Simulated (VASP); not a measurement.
A run of VASP 6.6.1:

File INCAR:

```
SYSTEM = Cu
PREC = Accurate
ENCUT = 600
EDIFF = 1E-6
ISMEAR = -1
SIGMA = 0.15
LREAL = .FALSE.
LASPH = .TRUE.
NELM = 120
ALGO = Normal
ISIF = 2
LWAVE = .FALSE.
LCHARG = .FALSE.
GGA = PE
NBANDS = 12
GGA_COMPAT = .FALSE.
```

The input KPOINTS:

```
Automatic mesh
0
G
  20 20 20
  0 0 0
```

The input POSCAR:

```
Cu
1.0
    0.0000000000      1.8271879692      1.8271879692
    1.8271879692      0.0000000000      1.8271879692
    1.8271879692      1.8271879692      0.0000000000
Cu
1
Direct
    0.0000000000      0.0000000000      0.0000000000
```

Potentials or basis: VASP PAW PBE potentials, release 64 (Cu).

Launch:

```bash
$ cat potpaw_PBE.64/Cu/POTCAR > POTCAR
$ mpirun -np 1 vasp_std > vasp.out
```

Hardware: 1 thread of Intel(R) Xeon(R) Processor (Emerald Rapids), with other jobs on the host.

Task: Estimate the wall time of this run.

Result: Wall time 41 s on 1 thread of Intel(R) Xeon(R) Processor (Emerald Rapids), on a shared host, peak memory 0.17 GiB. Counts: scf iterations 11, k points 256.
